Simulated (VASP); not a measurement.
# Pd (Fm-3m) in VASP: single point with PBE

Aim: the single point of Pd with PBE.

All numbers are computed with VASP 6.6.1; they aren't measurements. Logs are shortened: lines on timing, memory, paths and dates and some standing lists are left out, and cuts for length are marked.

## Step 1: The cell of the first run

The structure is cubic, space group Fm-3m (No. 225). The conventional cell has a = 3.942 Å, b = 3.942 Å, c = 3.942 Å, α = 90.00°, β = 90.00°, γ = 90.00°. Within 3.7 Å of Pd (site symmetry m-3m) lie 12 Pd at 2.79 Å.

## Step 2: Single point, PBE

INCAR reads:

```
  PREC = Accurate
  ENCUT = 500
  EDIFF = 1E-6
  ISMEAR = 0
  SIGMA = 0.1
  LREAL = F
  LASPH = T
  NELM = 120
  ALGO = Normal
  ISIF = 2
  LWAVE = F
  LCHARG = T
  GGA = PE
  LELF = T
  LVHAR = T
  NBANDS = 11
  GGA_COMPAT = F
```

KPOINTS reads:

```
regular mesh
0
Gamma
  18 18 18
```

POSCAR reads:

```
Pd
1.0
    0.0000000000      1.9710069356      1.9710069356
    1.9710069356      0.0000000000      1.9710069356
    1.9710069356      1.9710069356      0.0000000000
Pd
1
Direct
    0.0000000000      0.0000000000      0.0000000000
```

Potentials or basis: VASP PAW PBE potentials, release 64 (Pd).

Launch:

```sh
$ cat potpaw_PBE.64/Pd/POTCAR > POTCAR
$ mpirun -np 1 vasp_std > vasp.out
```

OUTCAR:

```text
PREC = Accurate
   ENCUT = 500
   EDIFF = 1E-6
   ISMEAR = 0
   LREAL = F
   LASPH = T
   NELM = 120
   ISIF = 2
   GGA = PE

 ion  position               nearest neighbor table
   1  0.000  0.000  0.000-

  LATTYP: Found a face centered cubic cell.
 ALAT       =     3.9420138712

  Lattice vectors:

 A1 = (   0.0000000000,   1.9710069356,   1.9710069356)
 A2 = (   1.9710069356,   0.0000000000,   1.9710069356)
 A3 = (   1.9710069356,   1.9710069356,   0.0000000000)

Analysis of symmetry for initial positions (statically):
=====================================================================
 Subroutine PRICEL returns:
 Original cell was already a primitive cell.

 Routine SETGRP: Setting up the symmetry group for a
 face centered cubic supercell.

 Subroutine GETGRP returns: Found 48 space group operations
 (whereof 48 operations were pure point group operations)
 out of a pool of 48 trial point group operations.

The static configuration has the point symmetry O_h .

Analysis of symmetry for dynamics (positions and initial velocities):
=====================================================================
 Subroutine PRICEL returns:
 Original cell was already a primitive cell.

 Routine SETGRP: Setting up the symmetry group for a
 face centered cubic supercell.

 Subroutine GETGRP returns: Found 48 space group operations
 (whereof 48 operations were pure point group operations)
 out of a pool of 48 trial point group operations.

The dynamic configuration has the point symmetry O_h .

 Subroutine INISYM returns: Found 48 space group operations
 (whereof 48 operations are pure point group operations),
 and found     1 'primitive' translations

----------------------------------------------------------------------------------------

                                     Primitive cell

  volume of cell :      15.3142

  direct lattice vectors                    reciprocal lattice vectors
     0.000000000  1.971006936  1.971006936    -0.253677443  0.253677443  0.253677443
     1.971006936  0.000000000  1.971006936     0.253677443 -0.253677443  0.253677443
     1.971006936  1.971006936  0.000000000     0.253677443  0.253677443 -0.253677443

  length of vectors
     2.787424740  2.787424740  2.787424740     0.439382220  0.439382220  0.439382220

  position of ions in fractional coordinates (direct lattice)
     0.000000000  0.000000000  0.000000000

  ion indices of the primitive-cell ions
   primitive index   ion index
                 1           1

----------------------------------------------------------------------------------------

 KPOINTS: regular mesh

Automatic generation of k-mesh.
 Grid dimensions read from file:
 generate k-points for:   18   18   18

 Generating k-lattice:

  Cartesian coordinates                     Fractional coordinates (reciprocal lattice)
    -0.014093191  0.014093191  0.014093191     0.055555556  0.000000000  0.000000000
     0.014093191 -0.014093191  0.014093191     0.000000000  0.055555556  0.000000000
     0.014093191  0.014093191 -0.014093191     0.000000000  0.000000000  0.055555556

  Length of vectors
     0.024410123  0.024410123  0.024410123

  Shift w.r.t. Gamma in fractional coordinates (k-lattice)
     0.000000000  0.000000000  0.000000000

 Subroutine IBZKPT returns following result:
 ===========================================

 Found    195 irreducible k-points:

 Following reciprocal coordinates:
            Coordinates               Weight
  0.000000  0.000000  0.000000      1.000000
  0.055556  0.000000  0.000000      8.000000
  0.111111  0.000000  0.000000      8.000000
  0.166667  0.000000  0.000000      8.000000
  0.222222  0.000000  0.000000      8.000000
  0.277778  0.000000  0.000000      8.000000
[... 16 lines left out ...]
 -0.277778  0.055556  0.000000     24.000000
 -0.222222  0.055556  0.000000     24.000000
 [... further k-points ...]
   k-points           NKPTS =    195   k-points in BZ     NKDIM =    195   number of bands    NBANDS=     11
   number of dos      NEDOS =    301   number of ions     NIONS =      1
   total plane-waves  NPLWV =   8000
   dimension x,y,z NGX =    20 NGY =   20 NGZ =   20
   dimension x,y,z NGXF=    40 NGYF=   40 NGZF=   40
   ions per type =               1
   NGX,Y,Z   is equivalent  to a cutoff of  11.93, 11.93, 11.93 a.u.
   NGXF,Y,Z  is equivalent  to a cutoff of  23.86, 23.86, 23.86 a.u.
 SYSTEM =  unknown system
   PREC   = accura    normal or accurate (medium, high low for compatibility)
   ISTART =      0    job   : 0-new  1-cont  2-samecut
   ICHARG =      2    charge: 1-file 2-atom 10-const
   ISPIN  =      1    spin polarized calculation?
   LNONCOLLINEAR =      F non collinear calculations
   LSORBIT =      F    spin-orbit coupling
   LASPH  =      T    aspherical Exc in radial PAW
   ENCUT  =  500.0 eV  36.75 Ry    6.06 a.u.   5.08  5.08  5.08*2*pi/ulx,y,z
   NELM   =    120;   NELMIN=  2; NELMDL= -5     # of ELM steps
   EDIFF  = 0.1E-05   stopping-criterion for ELM
   LREAL  =      F    real-space projection
   EDIFFG = 0.1E-04   stopping-criterion for IOM
   NSW    =      0    number of steps for IOM
   IBRION =     -1    ionic relax: 0-MD 1-quasi-New 2-CG
   NFREE  =      0    steps in history (QN), initial steepest desc. (CG)
   ISIF   =      2    stress and relaxation
   ISYM   =      2    0-nonsym 1-usesym 2-fastsym
   POTIM  = 0.5000    time-step for ionic-motion
   TEBEG  =    0.0;   TEEND  =   0.0 temperature during run
   PSTRESS=    0.0 pullay stress
   NELECT =      10.0000    total number of electrons
   NUPDOWN=      -1.0000    fix difference up-down
   EMIN   =  10.00;   EMAX   =-10.00  energy-range for DOS
   EFERMI =   0.00;   METHOD = LEGACY
   ISMEAR =     0;   SIGMA  =   0.10  broadening in eV -4-tet -1-fermi 0-gaus
   EFERMI_NEDOS =   21; number of points for ismear=-14 and -15
   IALGO  =     38    algorithm
   IMIX   =      4    mixing-type and parameters
     AMIX     =   0.40;   BMIX     =  1.00
     AMIX_MAG =   1.60;   BMIX_MAG =  1.00
  volume/ion in A,a.u.               =      15.31       103.35
  Fermi-wavevector in a.u.,A,eV,Ry     =   1.420289  2.683957 27.445950  2.017220
  Thomas-Fermi vector in A             =   2.541220
   LORBIT       =      0    0 simple, 1 ext, 2 COOP (PROOUT), +10 PAW based schemes
   GGA     = PE    functional components
   LHFCALC =     F    Hartree Fock is set to
   AEXX    =    0.0000 exact exchange contribution
   IVDW    =     0    specifies the selected vdW correction
   LEPSILON=     F    determine dielectric tensor
   LRPA    =     F    only Hartree local field effects (RPA)
 non-spin polarized calculation
 Gauss-broadening in eV      SIGMA  =   0.10
  energy-cutoff  :      500.00
  volume of cell :       15.31
 maximum number of plane-waves:       397
   NGX = 11   NGY = 11   NGZ = 11

 number of electron      10.0000000 magnetization

 number of electron       9.9999995 magnetization

 Free energy of the ion-electron system (eV)
  ---------------------------------------------------
  ext. energy  EPLUGINS =         0.00000000
  ---------------------------------------------------
  free energy    TOTEN  =        -5.22591681 eV

  energy without entropy =       -5.21368868  energy(sigma->0) =       -5.21980274

 E-fermi :   9.1563     XC(G=0): -12.9519

 val. band max:        9.1549251354   @ k =  -0.4444   0.3889   0.1111
 cond. band min:       9.1622935084   @ k =  -0.3889   0.3889   0.0556
 fundamental gap:      0.0073683730
 Fermi energy:         9.1562951866

 k-point     1 :       0.0000    0.0000    0.0000
  band No.  band energies     occupation
      1       2.3095      2.00000
      2       6.4881      2.00000
      3       6.4881      2.00000
      4       6.4881      2.00000
      5       8.0026      2.00000
      6       8.0026      2.00000
      7      26.3296      0.00000
      8      30.8939      0.00000
      9      30.8939      0.00000
     10      30.8939      0.00000
     11      35.4821      0.00000

 k-point     2 :       0.0556    0.0000    0.0000
  band No.  band energies     occupation
      1       2.4183      2.00000
      2       6.4506      2.00000
      3       6.5252      2.00000
      4       6.5252      2.00000
      5       7.9850      2.00000
      6       7.9850      2.00000
      7      26.4371      0.00000
      8      30.1329      0.00000
      9      31.0113      0.00000
     10      31.0113      0.00000
     11      35.5922      0.00000

 k-point     3 :       0.1111    0.0000    0.0000
  band No.  band energies     occupation
      1       2.7332      2.00000
      2       6.3571      2.00000
      3       6.6221      2.00000
      4       6.6221      2.00000
      5       7.9484      2.00000
      6       7.9484      2.00000
      7      26.6541      0.00000
      8      28.6109      0.00000
      9      31.3418      0.00000
     10      31.3418      0.00000
     11      36.0608      0.00000

 k-point     4 :       0.1667    0.0000    0.0000
  band No.  band energies     occupation
      1       3.2102      2.00000
      2       6.2700      2.00000
      3       6.7306      2.00000
      4       6.7306      2.00000
      5       7.9441      2.00000
      6       7.9441      2.00000
      7      26.1579      0.00000
      8      27.5646      0.00000
      9      31.8111      0.00000
     10      31.8111      0.00000
     11      35.0003      0.00000
[... 239 lines left out ...]
 k-point    22 :      -0.3333    0.0556    0.0000
  band No.  band energies     occupation
      1       4.3202      2.00000
      2       6.5706      2.00000
      3       6.6483      2.00000
      4       7.5876      2.00000
      5       8.4989      2.00000
      6       9.1998      0.53801
      7      19.7013      0.00000
      8      26.3962      0.00000
      9      29.8465      0.00000
     10      31.8936      0.00000
     11      34.8658      0.00000

 k-point    23 :      -0.2778    0.0556    0.0000
  band No.  band energies     occupation
      1       4.2690      2.00000
      2       6.6294      2.00000
      3       6.7537      2.00000
      4       6.8491      2.00000
      5       8.1653      2.00000
      6       8.7367      2.00000
      7      21.7286      0.00000
      8      26.8737      0.00000
      9      30.4475      0.00000
     10      33.2827      0.00000
     11      33.9538      0.00000

 k-point    24 :      -0.2222    0.0556    0.0000
  band No.  band energies     occupation
      1       3.9811      2.00000
      2       6.2831      2.00000
      3       6.7965      2.00000
      4       6.8277      2.00000
      5       7.8944      2.00000
      6       8.3882      2.00000
      7      23.7781      0.00000
      8      27.2672      0.00000
      9      30.9206      0.00000
     10      33.3884      0.00000
     11      33.6978      0.00000

 [... further k-points ...]

------------------------ aborting loop because EDIFF is reached ----------------------------------------

  FORCE on cell =-STRESS in cart. coord.  units (eV):
  Direction    XX          YY          ZZ          XY          YZ          ZX
  --------------------------------------------------------------------------------------
  -------------------------------------------------------------------------------------
  Total       -0.0210159     -0.0210159     -0.0210159     -0.0000000      0.0000000     -0.0000000
  in kB       -2.1986954     -2.1986954     -2.1986954     -0.0000000      0.0000000     -0.0000000
  external PRESSURE =      -2.1986954 kB  Pullay stress =       0.0000000 kB

 VOLUME and BASIS-vectors are now :
 -----------------------------------------------------------------------------
  energy-cutoff  :      500.00
  volume of cell :       15.31
      direct lattice vectors                 reciprocal lattice vectors
     0.000000000  1.971006936  1.971006936    -0.253677443  0.253677443  0.253677443
     1.971006936  0.000000000  1.971006936     0.253677443 -0.253677443  0.253677443
     1.971006936  1.971006936  0.000000000     0.253677443  0.253677443 -0.253677443

 POSITION                                       TOTAL-FORCE (eV/Angst)
 -----------------------------------------------------------------------------------
      0.00000      0.00000      0.00000        -0.000000     -0.000000     -0.000000
 -----------------------------------------------------------------------------------
    total drift:                                0.000000      0.000000      0.000000

  FREE ENERGIE OF THE ION-ELECTRON SYSTEM (eV)
  ---------------------------------------------------
  free  energy   TOTEN  =        -5.2259168077 eV

  energy  without entropy=       -5.2136886776  energy(sigma->0) =       -5.21980274
```

Run time: 25 s. Hardware: 1 thread of Intel Xeon 8481C, shared host; peak memory 0.15 GiB.

What came out:

| Quantity | Value |
| --- | --- |
| Free energy | -5.2259 eV |
| Pressure | -0.2 GPa |
| Band gap on the k mesh | zero (bands 5 and 6 overlap by 1.48 eV) |
